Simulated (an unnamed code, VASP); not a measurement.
## GaP in VASP and in the unnamed code

```xyz
2
Lattice="0.0000 2.7252 2.7252 2.7252 0.0000 2.7252 2.7252 2.7252 0.0000" Properties=species:S:1:pos:R:3 pbc="T T T"
Ga    0.0000    0.0000    0.0000
P     1.3526    1.3626    1.3626
```

Alike in both runs: task single point; functional LDA; k mesh 6 × 6 × 6; no spin polarisation.

|  | VASP | unnamed code |
| --- | --- | --- |
| version | VASP 6.6.1 | unnamed code |
| potentials or method | VASP PAW LDA potentials, release 64 (Ga_d, P), cutoff 520 eV | plane waves, PAW |
| occupations | gaussian, width 0.01 eV | fixed |
| valence electrons in the cell | 18 | 18 |

```tsv
	VASP	unnamed code	unnamed code less VASP
rms of the force components (eV/Å)	0.056	0.056	0.0000
```

LDA's correlation is that of Perdew and Zunger in VASP and of Perdew and Wang (1992) in the unnamed code. Atom by atom the forces differ by 0.000 eV/Å (rms over components).
